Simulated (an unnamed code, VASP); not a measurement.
Two plane-wave programs on Cu2Re

```
Cu Re
1.0
     3.29090    0.00000    0.00000
     0.00000    3.29090    0.00000
     0.00000    0.00000    7.52881
Cu Re
4 2
Cartesian
  0.0000 0.0000 0.0000
  1.6455 1.6455 0.0000
  0.0000 1.6455 1.8283
  1.6455 0.0000 5.7005
  0.0000 1.6455 4.4134
  1.6455 0.0000 3.1154
```

Alike in both runs: functional PBE; k mesh 12 × 12 × 6; occupations gaussian, width 0.1 eV; no spin polarisation.

The unnamed code relaxed the structure, and its values are those at the end. VASP's run is a single point on that final structure, the one shown.

|  | VASP | unnamed code |
| --- | --- | --- |
| version | VASP 6.6.1 | unnamed code |
| potentials or method | VASP PAW PBE potentials, release 64 (Cu_sv_GW, Re_sv_GW) | scalar-relativistic, plane waves, PAW |
| plane-wave cutoff (eV) | 820 | 420 |
| valence electrons in the cell | 106 | 106 |

The unnamed code gave:

| Property | Result |
| --- | --- |
| gap on the k mesh at the Fermi level (eV) | none |
| pressure (GPa) | 0.0 |
| rms of the force components (eV/Å) | 0.002 |

**Question.** Which values does VASP return?

**Answer.** gap on the k mesh at the Fermi level (eV): none; pressure (GPa): -1.0; rms of the force components (eV/Å): 0.003.

A gap of «none» marks a metal or a gap that the smearing closes. With one functional, cell and mesh, what is left measures potentials, basis and numerics.

Neither program's run includes spin-orbit coupling.

Cost of the runs:

|  | unnamed code | VASP |
| --- | --- | --- |
| wall time | 193 s | not given |
| run on | 1 thread | 1 core |
| processor | Arm Neoverse V1 | Intel Xeon 6975P-C (Granite Rapids) |
| launch command | `dft run input.yaml --threads 1 --pin off --max-ram 2560MiB --backend cpu --events-out ev --progress --plain --runs-dir out` | `mpirun -np 1 vasp_std > vasp.out` |

Each time is that of a single run on a host shared with other jobs, which can slow it. The unnamed code's time covers its whole relaxation, of 5 steps. The unnamed code was a development build.
